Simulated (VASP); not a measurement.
# Ca2S3 (R-3m) in VASP: a series of runs

The runs below take Ca2S3 through single point, with PBE.

Everything below comes from runs of VASP 6.6.1. Logs are shortened: lines on timing, memory, paths and dates and some standing lists are left out, and cuts for length are marked.

### 1 The cell of the first run

It takes space group R-3m (No. 166, trigonal). The conventional cell has a = 4.308 Å, b = 4.308 Å, c = 22.733 Å, α = 90.00°, β = 90.00°, γ = 120.00°. Ca (site symmetry 3m) has 6 S at 2.75 to 2.94 Å within 3.6 Å. Within 3.9 Å of S (site symmetry -3m) lie 6 Ca at 2.94 Å and 6 S at 3.70 Å. S (site symmetry 3m) has 3 Ca at 2.75 Å and 6 S at 3.26 to 3.70 Å within 3.7 Å.

### 2 Single point, PBE

Contents of INCAR:

```
PREC = Accurate
ENCUT = 520
EDIFF = 1E-6
ISMEAR = 0
SIGMA = 0.1
LREAL = False
LASPH = True
NELM = 60
ALGO = Normal
ISIF = 2
LWAVE = False
LCHARG = False
GGA = PE
NBANDS = 27
```

Contents of KPOINTS:

```
regular mesh
0
Gamma
  12 12 12
```

Contents of POSCAR:

```
Ca2S3
1.0
    2.1539007233      1.2435551624      7.5775290082
   -2.1539007233      1.2435551624      7.5775290082
    0.0000000000     -2.4871103248      7.5775290082
Ca S
2 3
Direct
    0.4024381093      0.4024381093      0.4024381093
    0.5975618907      0.5975618907      0.5975618907
    0.0000000000      0.0000000000      0.0000000000
    0.2129355855      0.2129355855      0.2129355855
    0.7870644145      0.7870644145      0.7870644145
```

Potentials or basis: VASP PAW PBE potentials, release 64 (Ca_sv, S).

Launch:

```sh
> cat potpaw_PBE.64/Ca_sv/POTCAR potpaw_PBE.64/S/POTCAR > POTCAR
> mpirun -np 1 vasp_std > vasp.out
```

OUTCAR:

```text
PREC = Accurate
   ENCUT = 520
   EDIFF = 1E-6
   ISMEAR = 0
   LREAL = False
   LASPH = True
   NELM = 60
   ISIF = 2
   GGA = PE

 ion  position               nearest neighbor table
   1  0.402  0.402  0.402-   5 2.75   5 2.75   5 2.75   3 2.94   3 2.94   3 2.94
   2  0.598  0.598  0.598-   4 2.75   4 2.75   4 2.75   3 2.94   3 2.94   3 2.94
   3  0.000  0.000  0.000-   2 2.94   1 2.94   2 2.94   2 2.94   1 2.94   1 2.94
   4  0.213  0.213  0.213-   2 2.75   2 2.75   2 2.75
   5  0.787  0.787  0.787-   1 2.75   1 2.75   1 2.75

  LATTYP: Found a trigonal (rhomboedric) cell.
 ALAT       =     7.9752532021
 COS(alpha) =     0.8541211270

  Lattice vectors:

 A1 = (   2.1539007233,   1.2435551624,   7.5775290082)
 A2 = (  -2.1539007233,   1.2435551624,   7.5775290082)
 A3 = (   0.0000000000,  -2.4871103248,   7.5775290082)

Analysis of symmetry for initial positions (statically):
=====================================================================
 Subroutine PRICEL returns:
 Original cell was already a primitive cell.

 Routine SETGRP: Setting up the symmetry group for a
 trigonal (rhombohedral) supercell.

 Subroutine GETGRP returns: Found 12 space group operations
 (whereof 12 operations were pure point group operations)
 out of a pool of 12 trial point group operations.

The static configuration has the point symmetry D_3d.

Analysis of symmetry for dynamics (positions and initial velocities):
=====================================================================
 Subroutine PRICEL returns:
 Original cell was already a primitive cell.

 Routine SETGRP: Setting up the symmetry group for a
 trigonal (rhombohedral) supercell.

 Subroutine GETGRP returns: Found 12 space group operations
 (whereof 12 operations were pure point group operations)
 out of a pool of 12 trial point group operations.

The dynamic configuration has the point symmetry D_3d.

 Subroutine INISYM returns: Found 12 space group operations
 (whereof 12 operations are pure point group operations),
 and found     1 'primitive' translations

----------------------------------------------------------------------------------------

                                     Primitive cell

  volume of cell :     121.7782

  direct lattice vectors                    reciprocal lattice vectors
     2.153900723  1.243555162  7.577529008     0.232136976  0.134024345  0.043989714
    -2.153900723  1.243555162  7.577529008    -0.232136976  0.134024345  0.043989714
     0.000000000 -2.487110325  7.577529008     0.000000000 -0.268048691  0.043989714

  length of vectors
     7.975253202  7.975253202  7.975253202     0.271634305  0.271634305  0.271634305

  position of ions in fractional coordinates (direct lattice)
     0.402438109  0.402438109  0.402438109
     0.597561891  0.597561891  0.597561891
     0.000000000  0.000000000  0.000000000
     0.212935585  0.212935585  0.212935585
     0.787064415  0.787064415  0.787064415

  ion indices of the primitive-cell ions
   primitive index   ion index
                 1           1
                 2           2
                 3           3
                 4           4
                 5           5

----------------------------------------------------------------------------------------

 KPOINTS: regular mesh

Automatic generation of k-mesh.
 Grid dimensions read from file:
 generate k-points for:   12   12   12

 Generating k-lattice:

  Cartesian coordinates                     Fractional coordinates (reciprocal lattice)
     0.019344748  0.011168695  0.003665809     0.083333333  0.000000000  0.000000000
    -0.019344748  0.011168695  0.003665809     0.000000000  0.083333333  0.000000000
     0.000000000 -0.022337391  0.003665809     0.000000000  0.000000000  0.083333333

  Length of vectors
     0.022636192  0.022636192  0.022636192

  Shift w.r.t. Gamma in fractional coordinates (k-lattice)
     0.000000000  0.000000000  0.000000000

 Subroutine IBZKPT returns following result:
 ===========================================

 Found    189 irreducible k-points:

 Following reciprocal coordinates:
            Coordinates               Weight
  0.000000  0.000000  0.000000      1.000000
  0.083333  0.000000 -0.000000      6.000000
  0.166667 -0.000000 -0.000000      6.000000
  0.250000  0.000000 -0.000000      6.000000
  0.333333 -0.000000 -0.000000      6.000000
  0.416667 -0.000000 -0.000000      6.000000
[... 16 lines left out ...]
  0.500000  0.166667  0.000000     12.000000
 -0.416667  0.166667  0.000000     12.000000
 [... further k-points ...]
   k-points           NKPTS =    189   k-points in BZ     NKDIM =    189   number of bands    NBANDS=     27
   number of dos      NEDOS =    301   number of ions     NIONS =      5
   total plane-waves  NPLWV = 216000
   dimension x,y,z NGX =    60 NGY =   60 NGZ =   60
   dimension x,y,z NGXF=   120 NGYF=  120 NGZF=  120
   ions per type =               2   3
   NGX,Y,Z   is equivalent  to a cutoff of  12.51, 12.51, 12.51 a.u.
   NGXF,Y,Z  is equivalent  to a cutoff of  25.01, 25.01, 25.01 a.u.
 SYSTEM =  unknown system
   PREC   = accura    normal or accurate (medium, high low for compatibility)
   ISTART =      0    job   : 0-new  1-cont  2-samecut
   ICHARG =      2    charge: 1-file 2-atom 10-const
   ISPIN  =      1    spin polarized calculation?
   LNONCOLLINEAR =      F non collinear calculations
   LSORBIT =      F    spin-orbit coupling
   LASPH  =      T    aspherical Exc in radial PAW
   ENCUT  =  520.0 eV  38.22 Ry    6.18 a.u.  14.83 14.83 14.83*2*pi/ulx,y,z
   NELM   =     60;   NELMIN=  2; NELMDL= -5     # of ELM steps
   EDIFF  = 0.1E-05   stopping-criterion for ELM
   LREAL  =      F    real-space projection
   EDIFFG = 0.1E-04   stopping-criterion for IOM
   NSW    =      0    number of steps for IOM
   IBRION =     -1    ionic relax: 0-MD 1-quasi-New 2-CG
   NFREE  =      0    steps in history (QN), initial steepest desc. (CG)
   ISIF   =      2    stress and relaxation
   ISYM   =      2    0-nonsym 1-usesym 2-fastsym
   POTIM  = 0.5000    time-step for ionic-motion
   TEBEG  =    0.0;   TEEND  =   0.0 temperature during run
   PSTRESS=    0.0 pullay stress
   NELECT =      38.0000    total number of electrons
   NUPDOWN=      -1.0000    fix difference up-down
   EMIN   =  10.00;   EMAX   =-10.00  energy-range for DOS
   EFERMI =   0.00;   METHOD = LEGACY
   ISMEAR =     0;   SIGMA  =   0.10  broadening in eV -4-tet -1-fermi 0-gaus
   EFERMI_NEDOS =   21; number of points for ismear=-14 and -15
   IALGO  =     38    algorithm
   IMIX   =      4    mixing-type and parameters
     AMIX     =   0.40;   BMIX     =  1.00
     AMIX_MAG =   1.60;   BMIX_MAG =  1.00
  volume/ion in A,a.u.               =      24.36       164.36
  Fermi-wavevector in a.u.,A,eV,Ry     =   1.110400  2.098352 16.775826  1.232988
  Thomas-Fermi vector in A             =   2.246951
   LORBIT       =      0    0 simple, 1 ext, 2 COOP (PROOUT), +10 PAW based schemes
   GGA     = PE    functional components
   LHFCALC =     F    Hartree Fock is set to
   AEXX    =    0.0000 exact exchange contribution
   IVDW    =     0    specifies the selected vdW correction
   LEPSILON=     F    determine dielectric tensor
   LRPA    =     F    only Hartree local field effects (RPA)
 non-spin polarized calculation
 Gauss-broadening in eV      SIGMA  =   0.10
  energy-cutoff  :      520.00
  volume of cell :      121.78
 maximum number of plane-waves:      3302
   NGX = 29   NGY = 29   NGZ = 29

 number of electron      37.9999999 magnetization

 Free energy of the ion-electron system (eV)
  ---------------------------------------------------
  ext. energy  EPLUGINS =         0.00000000
  ---------------------------------------------------
  free energy    TOTEN  =       -21.97920425 eV

  energy without entropy =      -21.94076571  energy(sigma->0) =      -21.95998498

 E-fermi :   2.3667     XC(G=0):  -9.0430

 val. band max:        2.3649344441   @ k =   0.5000   0.4167   0.4167
 cond. band min:       2.3689765769   @ k =  -0.2500   0.4167   0.1667
 fundamental gap:      0.0040421328
 Fermi energy:         2.3667024211

 k-point     1 :       0.0000    0.0000    0.0000
  band No.  band energies     occupation
      1     -37.0406      2.00000
      2     -37.0344      2.00000
      3     -18.1761      2.00000
      4     -18.0963      2.00000
      5     -18.0385      2.00000
      6     -18.0385      2.00000
[... 19 lines left out ...]
     26       7.7823      0.00000
     27       7.8622      0.00000

 k-point     2 :       0.0833    0.0000   -0.0000
  band No.  band energies     occupation
      1     -37.0402      2.00000
      2     -37.0343      2.00000
      3     -18.1737      2.00000
      4     -18.0973      2.00000
      5     -18.0429      2.00000
      6     -18.0400      2.00000
[... 19 lines left out ...]
     26       7.9078      0.00000
     27       8.1432      0.00000

 k-point     3 :       0.1667   -0.0000   -0.0000
  band No.  band energies     occupation
      1     -37.0393      2.00000
      2     -37.0340      2.00000
      3     -18.1673      2.00000
      4     -18.1012      2.00000
      5     -18.0556      2.00000
      6     -18.0482      2.00000
[... 19 lines left out ...]
     26       8.1068      0.00000
     27       8.3792      0.00000

 k-point     4 :       0.2500    0.0000   -0.0000
  band No.  band energies     occupation
      1     -37.0381      2.00000
      2     -37.0335      2.00000
      3     -18.1583      2.00000
      4     -18.1096      2.00000
      5     -18.0727      2.00000
      6     -18.0627      2.00000
[... 19 lines left out ...]
     26       7.9566      0.00000
     27       8.3810      0.00000
[... 516 lines left out ...]
      4     -18.1220      2.00000
      5     -18.0917      2.00000
      6     -18.0755      2.00000
[... 19 lines left out ...]
     26       8.1233      0.00000
     27       8.3364      0.00000

 k-point    23 :       0.5000    0.1667    0.0000
  band No.  band energies     occupation
      1     -37.0351      2.00000
      2     -37.0331      2.00000
      3     -18.1385      2.00000
      4     -18.1312      2.00000
      5     -18.0939      2.00000
      6     -18.0838      2.00000
[... 19 lines left out ...]
     26       8.2960      0.00000
     27       8.4598      0.00000

 k-point    24 :      -0.4167    0.1667    0.0000
  band No.  band energies     occupation
      1     -37.0347      2.00000
      2     -37.0331      2.00000
      3     -18.1372      2.00000
      4     -18.1340      2.00000
      5     -18.0919      2.00000
      6     -18.0895      2.00000
[... 19 lines left out ...]
     26       8.3505      0.00000
     27       8.4249      0.00000

 [... further k-points ...]

------------------------ aborting loop because EDIFF is reached ----------------------------------------

  FORCE on cell =-STRESS in cart. coord.  units (eV):
  Direction    XX          YY          ZZ          XY          YZ          ZX
  --------------------------------------------------------------------------------------
  -------------------------------------------------------------------------------------
  Total        0.1245991      0.1245991      0.0583136      0.0000000      0.0000000      0.0000000
  in kB        1.6392907      1.6392907      0.7672045      0.0000000      0.0000000      0.0000000
  external PRESSURE =       1.3485953 kB  Pullay stress =       0.0000000 kB

 VOLUME and BASIS-vectors are now :
 -----------------------------------------------------------------------------
  energy-cutoff  :      520.00
  volume of cell :      121.78
      direct lattice vectors                 reciprocal lattice vectors
     2.153900723  1.243555162  7.577529008     0.232136976  0.134024345  0.043989714
    -2.153900723  1.243555162  7.577529008    -0.232136976  0.134024345  0.043989714
     0.000000000 -2.487110325  7.577529008     0.000000000 -0.268048691  0.043989714

 POSITION                                       TOTAL-FORCE (eV/Angst)
 -----------------------------------------------------------------------------------
      0.00000      0.00000      9.14846         0.000000      0.000000      0.003757
      0.00000      0.00000     13.58413         0.000000      0.000000     -0.003757
      0.00000      0.00000      0.00000         0.000000      0.000000      0.000000
      0.00000      0.00000      4.84058         0.000000      0.000000     -0.015279
      0.00000      0.00000     17.89201         0.000000     -0.000000      0.015279
 -----------------------------------------------------------------------------------
    total drift:                               -0.000000      0.000000      0.000000

  FREE ENERGIE OF THE ION-ELECTRON SYSTEM (eV)
  ---------------------------------------------------
  free  energy   TOTEN  =       -21.9792042530 eV

  energy  without entropy=      -21.9407657080  energy(sigma->0) =      -21.95998498
```

Run time: 28 min. Hardware: 1 thread of Intel Xeon (Emerald Rapids), shared host; peak memory 0.84 GiB.

Results:

* Free energy: -21.9792 eV
* Pressure: 0.1 GPa
* Largest force: 0.015 eV/Å
* Band gap on the k mesh: zero (bands 19 and 20 overlap by 0.65 eV)

Forces on the atoms (eV/Å):
```
Ca   0.000  0.000  0.004
Ca   0.000  0.000 -0.004
S    0.000  0.000  0.000
S    0.000  0.000 -0.015
S    0.000  0.000  0.015
```

Levels at points of the mesh, in eV from the Fermi level:
| k point | band 16 | band 17 | band 18 | band 19 | band 20 | band 21 | band 22 | band 23 |
| --- | --- | --- | --- | --- | --- | --- | --- | --- |
| (0.00, 0.00, 0.00) | -1.33 | -1.33 | -0.13 | -0.13 | 0.59 | 3.67 | 4.33 | 4.33 |
| (0.50, 0.00, 0.00) | -1.50 | -1.18 | -0.35 | -0.33 | 0.24 | 3.82 | 4.37 | 5.14 |
| (0.50, 0.50, 0.00) | -1.47 | -1.08 | -0.52 | -0.38 | 0.15 | 3.10 | 5.20 | 5.47 |
| (0.50, 0.50, 0.50) | -0.70 | -0.66 | -0.59 | -0.59 | -0.48 | 3.95 | 4.02 | 4.02 |

Caveat: semilocal functionals underestimate gaps, and a narrow one can read as zero.

(Part 1 of 2 ends here.)

The gap in the log of VASP goes by the Fermi energy; the results here count the filled bands.